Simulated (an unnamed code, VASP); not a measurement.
FePt in VASP and in the unnamed code

```xyz
2
Lattice="3.0593 0.0000 0.0000 0.0000 3.0593 0.0000 0.0000 0.0000 3.0593" Properties=species:S:1:pos:R:3 pbc="T T T"
Fe    0.0000    0.0000    0.0000
Pt    1.5296    1.5296    1.5296
```

Alike in both runs: task single point; functional r2SCAN; k mesh 14 × 14 × 14; occupations gaussian, width 0.1 eV; collinear spin.

|  | VASP | unnamed code |
| --- | --- | --- |
| version | VASP 6.6.1 | unnamed code |
| potentials or method | VASP PAW PBE potentials, release 64 (Fe, Pt) | scalar-relativistic, plane waves, PAW |
| plane-wave cutoff (eV) | 520 | 500 |
| valence electrons in the cell | 18 | 34 |

The unnamed code gave:

- gap on the k mesh at the Fermi level (eV): none
- pressure (GPa): -1.6
- net moment per atom (μB): 1.82
- size of the moment on the site where the two differ most (μB): 0.37

Task: Which values does VASP return?

Result: gap on the k mesh at the Fermi level (eV): none; pressure (GPa): -1.7; net moment per atom (μB): 1.82; size of the moment on the site where the two differ most (μB): 0.31.

VASP's potentials were made for PBE, not for r2SCAN. Site moments also hang on the region over which each program counts them. A gap of «none» marks a metal or a gap that the smearing closes. With one functional, cell and mesh, what is left measures potentials, basis and numerics. VASP's potentials hold 18 valence electrons a cell and the unnamed code's 34, so a difference there can come from the potentials and not from the codes. The unnamed code's warnings: stability check not made.

Neither program's run includes spin-orbit coupling.

Run times:

- unnamed code: 18 s of wall time on 1 thread of an Intel Xeon 6975P-C (Granite Rapids), started by `dft run input.yaml --threads 1 --pin off --max-ram 2560MiB --backend cpu --events-out ev --progress --plain --runs-dir out`.

Each run was timed once on a shared host, so it is rough. A run may also have computed things that aren't shown. The unnamed code was a development build.
